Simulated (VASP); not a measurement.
# GaP (gw) (Imm2) in VASP: a series of runs

The runs below take GaP (gw) through single point, with PBEsol.

Program: VASP 6.6.1. These are calculated values, not measurements. Logs are shortened: lines on timing, memory, paths and dates and some standing lists are left out, and cuts for length are marked.

### 1 The cell of the first run

It takes space group Imm2 (No. 44, orthorhombic). Conventional cell: a = 3.845 Å, b = 3.884 Å, c = 5.415 Å, α = 90.00°, β = 90.00°, γ = 90.00°. Within 3.1 Å of Ga (site symmetry mm2) lie 4 P at 2.36 Å. P (site symmetry mm2) has 4 Ga at 2.36 Å within 3.1 Å.

### 2 Single point, PBEsol

File INCAR:

```
SYSTEM = GaP
ALGO = Normal
EDIFF = 1E-6
ENCUT = 500
GGA = PS
GGA_COMPAT = .FALSE.
ISIF = 2
ISMEAR = 0
LASPH = .TRUE.
LCHARG = .FALSE.
LREAL = .FALSE.
LWAVE = .FALSE.
NBANDS = 16
NELM = 120
PREC = Accurate
SIGMA = 0.01
```

File KPOINTS:

```
k-points
0
G
  4 4 4
  0 0 0
```

File POSCAR:

```
GaP
1.0
    0.0137975403      2.7328339744      2.7074623661
    2.7328339744      0.0137975403      2.7074623661
    2.7466315147      2.7466315147      0.0000000000
Ga P
1 1
Direct
    0.0007247021      0.0007247021     -0.0007247021
    0.2492752979      0.2492752979      0.2507247021
```

Potentials or basis: VASP PAW PBE potentials, release 64 (Ga_d, P).

Launch:

```bash
> cat potpaw_PBE.64/Ga_d/POTCAR potpaw_PBE.64/P/POTCAR > POTCAR
> mpirun -np 1 vasp_std > vasp.out
```

OUTCAR:

```text
SYSTEM = GaP
   EDIFF = 1E-6
   ENCUT = 500
   GGA = PS
   ISIF = 2
   ISMEAR = 0
   LASPH = .TRUE.
   LREAL = .FALSE.
   NELM = 120
   PREC = Accurate

 ion  position               nearest neighbor table
   1  0.001  0.001  0.999-   2 2.36   2 2.36   2 2.36   2 2.36
   2  0.249  0.249  0.251-   1 2.36   1 2.36   1 2.36   1 2.36

  LATTYP: Found a body centered orthorhombic cell.
 ALAT       =     3.8452982017
 B/A-ratio  =     1.0101488455
 C/A-ratio  =     1.4081937078

  Lattice vectors:

 A1 = (   2.7328339744,   0.0137975403,  -2.7074623661)
 A2 = (  -2.7328339744,  -0.0137975403,  -2.7074623661)
 A3 = (   0.0137975403,   2.7328339744,   2.7074623661)

Analysis of symmetry for initial positions (statically):
=====================================================================
 Subroutine PRICEL returns:
 Original cell was already a primitive cell.

 Routine SETGRP: Setting up the symmetry group for a
 body centered orthorhombic supercell.

 Subroutine GETGRP returns: Found  4 space group operations
 (whereof  4 operations were pure point group operations)
 out of a pool of  8 trial point group operations.

The static configuration has the point symmetry C_2v.

Analysis of symmetry for dynamics (positions and initial velocities):
=====================================================================
 Subroutine PRICEL returns:
 Original cell was already a primitive cell.

 Routine SETGRP: Setting up the symmetry group for a
 body centered orthorhombic supercell.

 Subroutine GETGRP returns: Found  4 space group operations
 (whereof  4 operations were pure point group operations)
 out of a pool of  8 trial point group operations.

The dynamic configuration has the point symmetry C_2v.

 Subroutine INISYM returns: Found  4 space group operations
 (whereof  4 operations are pure point group operations),
 and found     1 'primitive' translations

----------------------------------------------------------------------------------------

                                     Primitive cell

  volume of cell :      40.4397

  direct lattice vectors                    reciprocal lattice vectors
     0.013797540  2.732833974  2.707462366    -0.183888672  0.183888672  0.184674774
     2.732833974  0.013797540  2.707462366     0.183888672 -0.183888672  0.184674774
     2.746631515  2.746631515  0.000000000     0.182041165  0.182041165 -0.184674774

  length of vectors
[... 74 lines left out ...]
   NELM   =    120;   NELMIN=  2; NELMDL= -5     # of ELM steps
   EDIFF  = 0.1E-05   stopping-criterion for ELM
   LREAL  =      F    real-space projection
   EDIFFG = 0.1E-04   stopping-criterion for IOM
   NSW    =      0    number of steps for IOM
   IBRION =     -1    ionic relax: 0-MD 1-quasi-New 2-CG
   NFREE  =      0    steps in history (QN), initial steepest desc. (CG)
   ISIF   =      2    stress and relaxation
   ISYM   =      2    0-nonsym 1-usesym 2-fastsym
   POTIM  = 0.5000    time-step for ionic-motion
   TEBEG  =    0.0;   TEEND  =   0.0 temperature during run
   PSTRESS=    0.0 pullay stress
   NELECT =      18.0000    total number of electrons
   NUPDOWN=      -1.0000    fix difference up-down
   EMIN   =  10.00;   EMAX   =-10.00  energy-range for DOS
   EFERMI =   0.00;   METHOD = LEGACY
   ISMEAR =     0;   SIGMA  =   0.01  broadening in eV -4-tet -1-fermi 0-gaus
   EFERMI_NEDOS =   21; number of points for ismear=-14 and -15
   IALGO  =     38    algorithm
   IMIX   =      4    mixing-type and parameters
     AMIX     =   0.40;   BMIX     =  1.00
     AMIX_MAG =   1.60;   BMIX_MAG =  1.00
  volume/ion in A,a.u.               =      20.22       136.45
  Fermi-wavevector in a.u.,A,eV,Ry     =   1.249961  2.362083 21.257769  1.562402
  Thomas-Fermi vector in A             =   2.383977
   LORBIT       =      0    0 simple, 1 ext, 2 COOP (PROOUT), +10 PAW based schemes
   GGA     = PS    functional components
   LHFCALC =     F    Hartree Fock is set to
   AEXX    =    0.0000 exact exchange contribution
   IVDW    =     0    specifies the selected vdW correction
   LEPSILON=     F    determine dielectric tensor
   LRPA    =     F    only Hartree local field effects (RPA)
 non-spin polarized calculation
 Gauss-broadening in eV      SIGMA  =   0.01
  energy-cutoff  :      500.00
  volume of cell :       40.44
 maximum number of plane-waves:      1040
   NGX = 13   NGY = 13   NGZ = 15

 number of electron      18.0000014 magnetization

 Free energy of the ion-electron system (eV)
  ---------------------------------------------------
  ext. energy  EPLUGINS =         0.00000000
  ---------------------------------------------------
  free energy    TOTEN  =        -9.77109779 eV

  energy without entropy =       -9.77109779  energy(sigma->0) =       -9.77109779

 E-fermi :   4.7884     XC(G=0): -10.0069

 val. band max:        4.6615501856   @ k =   0.0000   0.0000   0.0000
 cond. band min:       6.0363740294   @ k =   0.5000   0.5000   0.0000
 fundamental gap:      1.3748238439
 Fermi energy:         4.7884235906

 k-point     1 :       0.0000    0.0000    0.0000
  band No.  band energies     occupation
      1      -9.9654      2.00000
      2      -9.9650      2.00000
      3      -9.9624      2.00000
      4      -9.8655      2.00000
      5      -9.8642      2.00000
      6      -7.9139      2.00000
[... 319 lines left out ...]
      3      -9.9041      2.00000
      4      -9.8789      2.00000
      5      -9.8573      2.00000
      6      -4.8072      2.00000
[... 8 lines left out ...]
     15      16.3856      0.00000
     16      18.2378      0.00000

------------------------ aborting loop because EDIFF is reached ----------------------------------------

  FORCE on cell =-STRESS in cart. coord.  units (eV):
  Direction    XX          YY          ZZ          XY          YZ          ZX
  --------------------------------------------------------------------------------------
  -------------------------------------------------------------------------------------
  Total       -0.0912654     -0.0912654      0.0810112     -0.1648824      0.0000000      0.0000000
  in kB       -3.6158382     -3.6158382      3.2095785     -6.5324635      0.0000000      0.0000000
  external PRESSURE =      -1.3406993 kB  Pullay stress =       0.0000000 kB

 VOLUME and BASIS-vectors are now :
 -----------------------------------------------------------------------------
  energy-cutoff  :      500.00
  volume of cell :       40.44
      direct lattice vectors                 reciprocal lattice vectors
     0.013797540  2.732833974  2.707462366    -0.183888672  0.183888672  0.184674774
     2.732833974  0.013797540  2.707462366     0.183888672 -0.183888672  0.184674774
     2.746631515  2.746631515  0.000000000     0.182041165  0.182041165 -0.184674774

 POSITION                                       TOTAL-FORCE (eV/Angst)
 -----------------------------------------------------------------------------------
      2.74663      2.74663      0.00392         0.000000      0.000000     -0.006321
      1.37332      1.37332      1.34981        -0.000000     -0.000000      0.006321
 -----------------------------------------------------------------------------------
    total drift:                                0.000001      0.000001     -0.000247

  FREE ENERGIE OF THE ION-ELECTRON SYSTEM (eV)
  ---------------------------------------------------
  free  energy   TOTEN  =        -9.7710977879 eV

  energy  without entropy=       -9.7710977879  energy(sigma->0) =       -9.77109779
```

stdout:

```text
POSCAR found type information on POSCAR GaP
 POSCAR found :  2 types and       2 ions
 scaLAPACK will be used
 -----------------------------------------------------------------------------
|                                                                             |
|                                                                             |
|     You enforced a specific xc type in the INCAR file but a different       |
|     I HOPE YOU KNOW WHAT YOU ARE DOING!                                     |
|                                                                             |
 -----------------------------------------------------------------------------

 LDA part: xc-table for (Slater+PW92), standard interpolation
 POSCAR, INCAR and KPOINTS ok, starting setup
 FFT: planning ... GRIDC
 FFT: planning ... GRID_SOFT
 FFT: planning ... GRID
 WAVECAR not read
 entering main loop
```

Run time: 18 s. Hardware: 1 thread of Intel Xeon Platinum 8375C at 2.90GHz (Ice Lake), shared host; peak memory 0.15 GiB.

What came out:

| Item | Value |
| --- | --- |
| Free energy | -9.7711 eV |
| Pressure | -0.1 GPa |
| Largest force | 0.006 eV/Å |
| Band gap on the k mesh | 1.37 eV, indirect (least direct gap 1.71 eV) |

Forces in eV/Å, atoms in the order of the input:
```
Ga   0.000  0.000 -0.006
P    0.000  0.000  0.006
```

Caveat: the k points lie up to 0.50 Å⁻¹ apart; the PAW data sets were made with another functional, which shifts forces and pressure a little.

### 3 Single point, PBEsol

File INCAR:

```
ALGO     = Normal         # electronic algorithm
EDIFF    = 1E-6           # SCF threshold, eV
ENCUT    = 500            # plane-wave cutoff, eV
GGA      = PS             # functional
GGA_COMPAT= False        
ISIF     = 2              # what is computed and relaxed
ISMEAR   = 0              # smearing method
LASPH    = True           # aspherical terms in the spheres
LCHARG   = False          # write CHGCAR
LREAL    = False          # projectors in reciprocal space
LWAVE    = False          # write WAVECAR
NBANDS   = 16             # bands
NELM     = 120            # most SCF steps
PREC     = Accurate       # precision mode
SIGMA    = 0.01           # smearing width, eV
```

File KPOINTS:

```
k-points
0
Gamma
  4 4 4
```

POSCAR is that of step 2.

Potentials or basis: VASP PAW PBE potentials, release 64 (Ga_d, P).

Launch:

```bash
> cat potpaw_PBE.64/Ga_d/POTCAR potpaw_PBE.64/P/POTCAR > POTCAR
> mpirun -np 1 vasp_std > vasp.out
```

OUTCAR:

```text
EDIFF = 1E-6
   ENCUT = 500
   GGA = PS
   ISIF = 2
   ISMEAR = 0
   LASPH = True
   LREAL = False
   NELM = 120
   PREC = Accurate

 ion  position               nearest neighbor table
   1  0.001  0.001  0.999-   2 2.36   2 2.36   2 2.36   2 2.36
   2  0.249  0.249  0.251-   1 2.36   1 2.36   1 2.36   1 2.36

  LATTYP: Found a body centered orthorhombic cell.
 ALAT       =     3.8452982017
 B/A-ratio  =     1.0101488455
 C/A-ratio  =     1.4081937078

  Lattice vectors:

 A1 = (   2.7328339744,   0.0137975403,  -2.7074623661)
 A2 = (  -2.7328339744,  -0.0137975403,  -2.7074623661)
 A3 = (   0.0137975403,   2.7328339744,   2.7074623661)

Analysis of symmetry for initial positions (statically):
=====================================================================
 Subroutine PRICEL returns:
 Original cell was already a primitive cell.

 Routine SETGRP: Setting up the symmetry group for a
 body centered orthorhombic supercell.

 Subroutine GETGRP returns: Found  4 space group operations
 (whereof  4 operations were pure point group operations)
 out of a pool of  8 trial point group operations.

The static configuration has the point symmetry C_2v.

Analysis of symmetry for dynamics (positions and initial velocities):
=====================================================================
 Subroutine PRICEL returns:
 Original cell was already a primitive cell.

 Routine SETGRP: Setting up the symmetry group for a
 body centered orthorhombic supercell.

 Subroutine GETGRP returns: Found  4 space group operations
 (whereof  4 operations were pure point group operations)
 out of a pool of  8 trial point group operations.

The dynamic configuration has the point symmetry C_2v.

 Subroutine INISYM returns: Found  4 space group operations
 (whereof  4 operations are pure point group operations),
 and found     1 'primitive' translations

----------------------------------------------------------------------------------------

[... 104 lines left out ...]
     AMIX     =   0.40;   BMIX     =  1.00
     AMIX_MAG =   1.60;   BMIX_MAG =  1.00
  volume/ion in A,a.u.               =      20.22       136.45
  Fermi-wavevector in a.u.,A,eV,Ry     =   1.249961  2.362083 21.257769  1.562402
  Thomas-Fermi vector in A             =   2.383977
   LORBIT       =      0    0 simple, 1 ext, 2 COOP (PROOUT), +10 PAW based schemes
   GGA     = PS    functional components
   LHFCALC =     F    Hartree Fock is set to
   AEXX    =    0.0000 exact exchange contribution
   IVDW    =     0    specifies the selected vdW correction
   LEPSILON=     F    determine dielectric tensor
   LRPA    =     F    only Hartree local field effects (RPA)
 non-spin polarized calculation
 Gauss-broadening in eV      SIGMA  =   0.01
  energy-cutoff  :      500.00
  volume of cell :       40.44
 maximum number of plane-waves:      1040
   NGX = 13   NGY = 13   NGZ = 15

 number of electron      18.0000014 magnetization

 Free energy of the ion-electron system (eV)
  ---------------------------------------------------
  ext. energy  EPLUGINS =         0.00000000
  ---------------------------------------------------
  free energy    TOTEN  =        -9.77109779 eV

  energy without entropy =       -9.77109779  energy(sigma->0) =       -9.77109779

 E-fermi :   4.7884     XC(G=0): -10.0069

 val. band max:        4.6615501856   @ k =   0.0000   0.0000   0.0000
 cond. band min:       6.0363740294   @ k =   0.5000   0.5000   0.0000
 fundamental gap:      1.3748238439
 Fermi energy:         4.7884235906

 k-point     1 :       0.0000    0.0000    0.0000
  band No.  band energies     occupation
      1      -9.9654      2.00000
      2      -9.9650      2.00000
      3      -9.9624      2.00000
      4      -9.8655      2.00000
      5      -9.8642      2.00000
      6      -7.9139      2.00000
[... 319 lines left out ...]
      3      -9.9041      2.00000
      4      -9.8789      2.00000
      5      -9.8573      2.00000
      6      -4.8072      2.00000
[... 8 lines left out ...]
     15      16.3856      0.00000
     16      18.2378      0.00000

------------------------ aborting loop because EDIFF is reached ----------------------------------------

  FORCE on cell =-STRESS in cart. coord.  units (eV):
  Direction    XX          YY          ZZ          XY          YZ          ZX
  --------------------------------------------------------------------------------------
  -------------------------------------------------------------------------------------
  Total       -0.0912654     -0.0912654      0.0810112     -0.1648824      0.0000000      0.0000000
  in kB       -3.6158382     -3.6158382      3.2095785     -6.5324635      0.0000000      0.0000000
  external PRESSURE =      -1.3406993 kB  Pullay stress =       0.0000000 kB

 VOLUME and BASIS-vectors are now :
 -----------------------------------------------------------------------------
  energy-cutoff  :      500.00
  volume of cell :       40.44
      direct lattice vectors                 reciprocal lattice vectors
     0.013797540  2.732833974  2.707462366    -0.183888672  0.183888672  0.184674774
     2.732833974  0.013797540  2.707462366     0.183888672 -0.183888672  0.184674774
     2.746631515  2.746631515  0.000000000     0.182041165  0.182041165 -0.184674774

 POSITION                                       TOTAL-FORCE (eV/Angst)
 -----------------------------------------------------------------------------------
      2.74663      2.74663      0.00392         0.000000      0.000000     -0.006321
      1.37332      1.37332      1.34981        -0.000000     -0.000000      0.006321
 -----------------------------------------------------------------------------------
    total drift:                                0.000001      0.000001     -0.000247

  FREE ENERGIE OF THE ION-ELECTRON SYSTEM (eV)
  ---------------------------------------------------
  free  energy   TOTEN  =        -9.7710977879 eV

  energy  without entropy=       -9.7710977879  energy(sigma->0) =       -9.77109779
```

Run time: 10 s. Hardware: 1 thread of Intel Xeon Platinum 8375C at 2.90GHz (Ice Lake), shared host; peak memory 0.15 GiB.

Results:

```
Free energy            : -9.7711 eV
Pressure               : -0.1 GPa
Largest force          : 0.006 eV/Å
Band gap on the k mesh : 1.37 eV, indirect (least direct gap 1.71 eV)
```

Forces in eV/Å, atoms in the order of the input:
```
Ga   0.000  0.000 -0.006
P    0.000  0.000  0.006
```

Levels at points of the mesh, in eV from the valence-band top:
| k point | band 6 | band 7 | band 8 | band 9 | band 10 | band 11 | band 12 | band 13 |
| --- | --- | --- | --- | --- | --- | --- | --- | --- |
| (0.00, 0.00, 0.00) | -12.58 | -0.09 | -0.01 | 0.00 | 1.71 | 3.71 | 3.75 | 3.83 |
| (0.50, 0.00, 0.00) | -10.45 | -6.75 | -1.25 | -1.14 | 1.48 | 4.51 | 4.62 | 8.01 |
| (0.50, 0.50, 0.00) | -9.53 | -6.83 | -2.87 | -2.75 | 1.37 | 1.63 | 10.48 | 10.52 |
| (0.00, 0.00, 0.50) | -10.50 | -6.77 | -1.17 | -1.12 | 1.58 | 4.59 | 4.63 | 8.06 |
| (0.50, 0.00, 0.50) | -9.57 | -6.89 | -2.74 | -2.74 | 1.47 | 1.68 | 10.48 | 10.49 |

Caveat: the k points lie up to 0.50 Å⁻¹ apart; the PAW data sets were made with another functional, which shifts forces and pressure a little.
